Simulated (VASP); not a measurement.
# Sr: relaxation of cell and atoms with PBE

The system is Sr.

```
Sr
1.0
     4.24893    0.00000    0.00000
    -2.12447    3.67968    0.00000
     0.00000    0.00000   13.93144
Sr
4
Direct
  0.00000 0.00000 0.00000
  0.33333 0.66667 0.25000
  0.00000 0.00000 0.50000
  0.66667 0.33333 0.75000
```

This isn't the form of Sr at room conditions, which is fcc.

```
Program                : VASP 6.6.1
Task                   : relaxation of cell and atoms
Functional             : PBE
Potentials or basis    : VASP PAW PBE potentials, release 64 (Sr_sv)
Cutoff                 : 600 eV
k mesh                 : 12 × 12 × 4
Occupations            : gaussian, width 0.1 eV
Spin                   : no spin polarisation
Target pressure        : 1 GPa
Dipole correction      : no
Further INCAR settings : ALGO = Fast; EDIFF = 1e-07; IBRION = 2; EDIFFG = -0.008; NSW = 70; ISIF = 3
```

```json
{"Relaxed volume": "51.03 Å³/atom", "Relaxed cell": "a = 4.158 Å, b = 4.158 Å, c = 13.630 Å, α = 90.00°, β = 90.00°, γ = 120.00°", "Space group after relaxing (to 0.1 Å)": "P6_3/mmc (No. 194)", "Energy change on relaxing (the run minimises the enthalpy)": "+11.7 meV/atom", "Ionic steps": "4", "Pressure after relaxing": "1.0 GPa", "Band gap on the k mesh": "zero (bands 20 and 21 overlap by 0.18 eV)"}
```

Step by step:
```csv
step,energy change (eV),largest force (eV/Å),pressure (GPa),volume (Å³)
1,0.0000,0.0000,0.13,217.81
2,0.0230,0.0000,0.69,208.67
3,0.0452,0.0000,0.98,204.38
4,0.0469,0.0000,1.00,204.12
```

Final structure:
```
Sr
1.0
     4.15833    0.00000    0.00000
    -2.07917    3.60122    0.00000
     0.00000    0.00000   13.63048
Sr
4
Direct
  0.00000 0.00000 0.00000
  0.33333 0.66667 0.25000
  0.00000 0.00000 0.50000
  0.66667 0.33333 0.75000
```

Levels at points of the mesh, in eV from the Fermi level:
| k point | band 17 | band 18 | band 19 | band 20 | band 21 | band 22 | band 23 | band 24 |
| --- | --- | --- | --- | --- | --- | --- | --- | --- |
| (0.00, 0.00, 0.00) | -3.78 | -2.78 | -2.78 | -1.20 | 0.13 | 1.26 | 1.28 | 2.26 |
| (0.50, 0.00, 0.00) | -1.16 | -0.90 | -0.76 | -0.63 | 0.08 | 0.23 | 0.27 | 0.31 |
| (0.00, 0.00, 0.50) | -3.52 | -3.52 | -1.81 | -1.81 | 0.55 | 0.55 | 2.00 | 2.00 |
| (0.50, 0.00, 0.50) | -1.05 | -1.05 | -0.69 | -0.69 | 0.13 | 0.13 | 0.32 | 0.32 |

Wall time 63 min on 1 thread of Intel Xeon 8259CL, on a shared host, peak memory 0.61 GiB.

Caveat: the cell is relaxed towards a set pressure, so the run minimises the enthalpy, not the energy.
